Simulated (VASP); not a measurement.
# Cs (Im-3m) in VASP: single point with PBE

Aim: the single point of Cs with PBE.

Everything below comes from runs of VASP 6.6.1. Logs are shortened: lines on timing, memory, paths and dates and some standing lists are left out, and cuts for length are marked.

## 1. The cell of the first run

The structure is cubic, space group Im-3m (No. 229). The conventional cell has a = 6.154 Å, b = 6.154 Å, c = 6.154 Å, α = 90.00°, β = 90.00°, γ = 90.00°.

## 2. Single point, PBE

Input file INCAR:

```
SYSTEM = Cs
PREC = Accurate ; ENCUT = 520
EDIFF = 1E-6 ; ISMEAR = -1
SIGMA = 0.08 ; LREAL = .FALSE.
LASPH = .TRUE. ; NELM = 60
ALGO = Normal ; ISIF = 2
LWAVE = .FALSE. ; LCHARG = .TRUE.
GGA = PE ; LELF = .TRUE.
LVHAR = .TRUE. ; NBANDS = 20
```

Input file KPOINTS:

```
regular mesh
0
G
  6 6 8
  0 0 0
```

Input file POSCAR:

```
Cs
1.0
    0.0000000000      6.1543120882     -6.1543120882
   -6.1543120882      0.0000000000      6.1543120882
    3.0771560441      3.0771560441      3.0771560441
Cs
3
Direct
    0.0000000000      0.0000000000      0.0000000000
    0.3333333330      0.6666666670      0.3333333330
    0.6666666670      0.3333333330      0.6666666670
```

Potentials or basis: VASP PAW PBE potentials, release 64 (Cs_sv).

Launch:

```console
cat potpaw_PBE.64/Cs_sv/POTCAR > POTCAR
mpirun -np 1 vasp_std > vasp.out
```

OUTCAR:

```text
SYSTEM = Cs
   PREC = Accurate
   ENCUT = 520
   EDIFF = 1E-6
   ISMEAR = -1
   LREAL = .FALSE.
   LASPH = .TRUE.
   NELM = 60
   ISIF = 2
   GGA = PE

 ion  position               nearest neighbor table
   1  0.000  0.000  0.000-
   2  0.333  0.667  0.333-
   3  0.667  0.333  0.667-

  LATTYP: Found a hexagonal cell.
 ALAT       =     8.7035116222
 C/A-ratio  =     0.6123724357

  Lattice vectors:

 A1 = (   0.0000000000,   6.1543120882,  -6.1543120882)
 A2 = (  -6.1543120882,   0.0000000000,   6.1543120882)
 A3 = (   3.0771560441,   3.0771560441,   3.0771560441)

Analysis of symmetry for initial positions (statically):
=====================================================================
 Subroutine PRICEL returns following result:

  LATTYP: Found a body centered cubic cell.
 ALAT       =     6.1543120841

  Lattice vectors:

 A1 = (  -3.0771560503,   3.0771560379,  -3.0771560379)
 A2 = (  -3.0771560410,  -3.0771560410,   3.0771560410)
 A3 = (   3.0771560441,   3.0771560441,   3.0771560441)

   3 primitive cells build up your supercell.

 Routine SETGRP: Setting up the symmetry group for a
 hexagonal supercell.

 Subroutine GETGRP returns: Found 12 space group operations
 (whereof 12 operations were pure point group operations)
 out of a pool of 24 trial point group operations.

The static configuration has the point symmetry D_3d.

Analysis of symmetry for dynamics (positions and initial velocities):
=====================================================================
 Subroutine PRICEL returns following result:

  LATTYP: Found a body centered cubic cell.
 ALAT       =     6.1543120841

  Lattice vectors:

 A1 = (  -3.0771560503,   3.0771560379,  -3.0771560379)
 A2 = (  -3.0771560410,  -3.0771560410,   3.0771560410)
 A3 = (   3.0771560441,   3.0771560441,   3.0771560441)

   3 primitive cells build up your supercell.

 Routine SETGRP: Setting up the symmetry group for a
 hexagonal supercell.

 Subroutine GETGRP returns: Found 12 space group operations
 (whereof 12 operations were pure point group operations)
 out of a pool of 24 trial point group operations.

The dynamic configuration has the point symmetry D_3d.

 Subroutine INISYM returns: Found 12 space group operations
 (whereof 12 operations are pure point group operations),
 and found     3 'primitive' translations

----------------------------------------------------------------------------------------

                                     Primitive cell

  volume of cell :     116.5490

  direct lattice vectors                    reciprocal lattice vectors
    -3.077156050  3.077156038 -3.077156038    -0.162487697  0.162487697  0.000000000
    -3.077156041 -3.077156041  3.077156041    -0.162487697 -0.000000000  0.162487698
     3.077156044  3.077156044  3.077156044     0.000000000  0.162487697  0.162487697

  length of vectors
     5.329790608  5.329790606  5.329790611     0.229792305  0.229792305  0.229792305

  position of ions in fractional coordinates (direct lattice)
     0.000000000  0.000000000  0.000000000

  ion indices of the primitive-cell ions
   primitive index   ion index
                 1           1

----------------------------------------------------------------------------------------

 KPOINTS: regular mesh

Automatic generation of k-mesh.
 Grid dimensions read from file:
 generate k-points for:    6    6    8

 Generating k-lattice:

  Cartesian coordinates                     Fractional coordinates (reciprocal lattice)
    -0.009027094  0.018054189 -0.009027094     0.166666667  0.000000000  0.000000000
    -0.018054189  0.009027094  0.009027094     0.000000000  0.166666667  0.000000000
     0.013540641  0.013540641  0.013540641     0.000000000  0.000000000  0.125000000

  Length of vectors
     0.022111775  0.022111775  0.023453079

  Shift w.r.t. Gamma in fractional coordinates (k-lattice)
     0.000000000  0.000000000  0.000000000

 Subroutine IBZKPT returns following result:
 ===========================================

 Found     44 irreducible k-points:

 Following reciprocal coordinates:
            Coordinates               Weight
  0.000000  0.000000  0.000000      1.000000
  0.166667  0.000000  0.000000      6.000000
  0.333333  0.000000  0.000000      6.000000
  0.500000  0.000000  0.000000      3.000000
  0.166667  0.166667  0.000000      6.000000
  0.333333  0.166667  0.000000     12.000000
[... 16 lines left out ...]
  0.500000  0.000000  0.250000      6.000000
  0.166667  0.166667  0.250000     12.000000
 [... further k-points ...]
   k-points           NKPTS =     44   k-points in BZ     NKDIM =     44   number of bands    NBANDS=     20
   number of dos      NEDOS =    301   number of ions     NIONS =      3
   total plane-waves  NPLWV = 196000
   dimension x,y,z NGX =    70 NGY =   70 NGZ =   40
   dimension x,y,z NGXF=   140 NGYF=  140 NGZF=   80
   ions per type =               3
   NGX,Y,Z   is equivalent  to a cutoff of  13.37, 13.37, 12.48 a.u.
   NGXF,Y,Z  is equivalent  to a cutoff of  26.74, 26.74, 24.95 a.u.
 SYSTEM =  Cs
   PREC   = accura    normal or accurate (medium, high low for compatibility)
   ISTART =      0    job   : 0-new  1-cont  2-samecut
   ICHARG =      2    charge: 1-file 2-atom 10-const
   ISPIN  =      1    spin polarized calculation?
   LNONCOLLINEAR =      F non collinear calculations
   LSORBIT =      F    spin-orbit coupling
   LASPH  =      T    aspherical Exc in radial PAW
   ENCUT  =  520.0 eV  38.22 Ry    6.18 a.u.  16.18 16.18  9.91*2*pi/ulx,y,z
   NELM   =     60;   NELMIN=  2; NELMDL= -5     # of ELM steps
   EDIFF  = 0.1E-05   stopping-criterion for ELM
   LREAL  =      F    real-space projection
   EDIFFG = 0.1E-04   stopping-criterion for IOM
   NSW    =      0    number of steps for IOM
   IBRION =     -1    ionic relax: 0-MD 1-quasi-New 2-CG
   NFREE  =      0    steps in history (QN), initial steepest desc. (CG)
   ISIF   =      2    stress and relaxation
   ISYM   =      2    0-nonsym 1-usesym 2-fastsym
   POTIM  = 0.5000    time-step for ionic-motion
   TEBEG  =    0.0;   TEEND  =   0.0 temperature during run
   PSTRESS=    0.0 pullay stress
   NELECT =      27.0000    total number of electrons
   NUPDOWN=      -1.0000    fix difference up-down
   EMIN   =  10.00;   EMAX   =-10.00  energy-range for DOS
   EFERMI =   0.00;   METHOD = LEGACY
   ISMEAR =    -1;   SIGMA  =   0.08  broadening in eV -4-tet -1-fermi 0-gaus
   EFERMI_NEDOS =   21; number of points for ismear=-14 and -15
   IALGO  =     38    algorithm
   IMIX   =      4    mixing-type and parameters
     AMIX     =   0.40;   BMIX     =  1.00
     AMIX_MAG =   1.60;   BMIX_MAG =  1.00
  volume/ion in A,a.u.               =     116.55       786.51
  Fermi-wavevector in a.u.,A,eV,Ry     =   0.697139  1.317402  6.612473  0.486003
  Thomas-Fermi vector in A             =   1.780384
   LORBIT       =      0    0 simple, 1 ext, 2 COOP (PROOUT), +10 PAW based schemes
   GGA     = PE    functional components
   LHFCALC =     F    Hartree Fock is set to
   AEXX    =    0.0000 exact exchange contribution
   IVDW    =     0    specifies the selected vdW correction
   LEPSILON=     F    determine dielectric tensor
   LRPA    =     F    only Hartree local field effects (RPA)
 non-spin polarized calculation
  energy-cutoff  :      520.00
  volume of cell :      349.65
 maximum number of plane-waves:      9447
 NGX is ok and might be reduce to    70

 number of electron      26.9999999 magnetization

 Free energy of the ion-electron system (eV)
  ---------------------------------------------------
  ext. energy  EPLUGINS =         0.00000000
  ---------------------------------------------------
  free energy    TOTEN  =        -2.59061937 eV

  energy without entropy =       -2.50903577  energy(sigma->0) =       -2.54982757

 E-fermi :   0.4186     XC(G=0):  -5.3734

 val. band max:        0.3700695276   @ k =  -0.1667   0.5000   0.1250
 cond. band min:       0.4219303368   @ k =   0.3333   0.0000   0.5000
 fundamental gap:      0.0518608092
 Fermi energy:         0.4185518439

 k-point     1 :       0.0000    0.0000    0.0000
  band No.  band energies     occupation
      1     -23.4443      2.00000
      2     -23.4373      2.00000
      3     -23.4373      2.00000
      4     -10.2798      2.00000
      5     -10.2798      2.00000
      6     -10.2798      2.00000
[... 12 lines left out ...]
     19       1.3121      0.00003
     20       2.9055      0.00000

 k-point     2 :       0.1667    0.0000    0.0000
  band No.  band energies     occupation
      1     -23.4438      2.00000
      2     -23.4376      2.00000
      3     -23.4375      2.00000
      4     -10.3007      2.00000
      5     -10.2957      2.00000
      6     -10.2561      2.00000
[... 12 lines left out ...]
     19       1.7433      0.00000
     20       2.8037      0.00000

 k-point     3 :       0.3333    0.0000    0.0000
  band No.  band energies     occupation
      1     -23.4423      2.00000
      2     -23.4387      2.00000
      3     -23.4379      2.00000
      4     -10.3151      2.00000
      5     -10.2917      2.00000
      6     -10.2376      2.00000
[... 12 lines left out ...]
     19       2.0018      0.00000
     20       2.4713      0.00000

 k-point     4 :       0.5000    0.0000    0.0000
  band No.  band energies     occupation
      1     -23.4404      2.00000
      2     -23.4404      2.00000
      3     -23.4381      2.00000
      4     -10.3203      2.00000
      5     -10.2675      2.00000
      6     -10.2675      2.00000
[... 12 lines left out ...]
     19       2.0661      0.00000
     20       2.2466      0.00000

 k-point     5 :       0.1667    0.1667    0.0000
  band No.  band energies     occupation
      1     -23.4428      2.00000
      2     -23.4381      2.00000
      3     -23.4381      2.00000
      4     -10.3038      2.00000
      5     -10.3038      2.00000
      6     -10.2399      2.00000
[... 12 lines left out ...]
     19       1.9468      0.00000
     20       2.5576      0.00000

 k-point     6 :       0.3333    0.1667    0.0000
  band No.  band energies     occupation
      1     -23.4411      2.00000
      2     -23.4394      2.00000
      3     -23.4384      2.00000
      4     -10.3109      2.00000
      5     -10.2885      2.00000
      6     -10.2573      2.00000
[... 12 lines left out ...]
     19       2.1415      0.00000
     20       2.1508      0.00000

 k-point     7 :       0.3333    0.3333    0.0000
  band No.  band energies     occupation
      1     -23.4396      2.00000
      2     -23.4396      2.00000
      3     -23.4396      2.00000
      4     -10.2885      2.00000
      5     -10.2885      2.00000
      6     -10.2885      2.00000
[... 12 lines left out ...]
     19       2.2239      0.00000
     20       2.2239      0.00000
[... 277 lines left out ...]
 k-point    20 :       0.0000    0.1667    0.2500
  band No.  band energies     occupation
      1     -23.4417      2.00000
      2     -23.4377      2.00000
      3     -23.4353      2.00000
      4     -10.2910      2.00000
      5     -10.2755      2.00000
      6     -10.2692      2.00000
[... 12 lines left out ...]
     19       2.2509      0.00000
     20       2.2763      0.00000

 k-point    21 :       0.3333    0.0000    0.2500
  band No.  band energies     occupation
      1     -23.4403      2.00000
      2     -23.4384      2.00000
      3     -23.4360      2.00000
      4     -10.3040      2.00000
      5     -10.2955      2.00000
      6     -10.2564      2.00000
[... 12 lines left out ...]
     19       2.2418      0.00000
     20       2.2497      0.00000

 k-point    22 :       0.0000    0.3333    0.2500
  band No.  band energies     occupation
      1     -23.4406      2.00000
      2     -23.4375      2.00000
      3     -23.4366      2.00000
      4     -10.2927      2.00000
      5     -10.2785      2.00000
      6     -10.2682      2.00000
[... 12 lines left out ...]
     19       2.0099      0.00000
     20       2.3132      0.00000

 k-point    23 :       0.5000    0.0000    0.2500
  band No.  band energies     occupation
      1     -23.4394      2.00000
      2     -23.4384      2.00000
      3     -23.4369      2.00000
      4     -10.3026      2.00000
      5     -10.2896      2.00000
      6     -10.2590      2.00000
[... 12 lines left out ...]
     19       1.9633      0.00000
     20       2.0399      0.00000

 k-point    24 :       0.1667    0.1667    0.2500
  band No.  band energies     occupation
      1     -23.4408      2.00000
      2     -23.4379      2.00000
      3     -23.4360      2.00000
      4     -10.2950      2.00000
      5     -10.2919      2.00000
      6     -10.2553      2.00000
[... 12 lines left out ...]
     19       2.1601      0.00000
     20       2.4547      0.00000

 [... further k-points ...]
[... 5 lines left out ...]
  --------------------------------------------------------------------------------------
  -------------------------------------------------------------------------------------
  Total       -0.0027674     -0.0027674     -0.0027674      0.0038313      0.0038313      0.0038313
  in kB       -0.0126809     -0.0126809     -0.0126809      0.0175561      0.0175561      0.0175561
  external PRESSURE =      -0.0126809 kB  Pullay stress =       0.0000000 kB

 VOLUME and BASIS-vectors are now :
 -----------------------------------------------------------------------------
  energy-cutoff  :      520.00
  volume of cell :      349.65
      direct lattice vectors                 reciprocal lattice vectors
     0.000000000  6.154312088 -6.154312088    -0.054162566  0.108325132 -0.054162566
    -6.154312088  0.000000000  6.154312088    -0.108325132  0.054162566  0.054162566
     3.077156044  3.077156044  3.077156044     0.108325132  0.108325132  0.108325132

 POSITION                                       TOTAL-FORCE (eV/Angst)
 -----------------------------------------------------------------------------------
      0.00000      0.00000      0.00000        -0.000000     -0.000000     -0.000000
     -3.07716      3.07716      3.07716        -0.000000     -0.000000      0.000000
      0.00000      6.15431     -0.00000         0.000000      0.000000     -0.000000
 -----------------------------------------------------------------------------------
    total drift:                               -0.000000     -0.000000      0.000000

  FREE ENERGIE OF THE ION-ELECTRON SYSTEM (eV)
  ---------------------------------------------------
  free  energy   TOTEN  =        -2.5906193707 eV

  energy  without entropy=       -2.5090357711  energy(sigma->0) =       -2.54982757
```

Run time: 4.3 min. Hardware: 1 thread of Intel Xeon Platinum 8375C at 2.90GHz (Ice Lake), shared host; peak memory 0.56 GiB.

What came out:

* Free energy: -2.5906 eV
* Pressure: 0.0 GPa
* Band gap on the k mesh: zero (an odd number of electrons rules out a gap without spin polarisation)

Caveat: spin-orbit coupling is left out, which moves the levels of the heavy elements.

The gap in the log of VASP goes by the Fermi energy; the results here count the filled bands.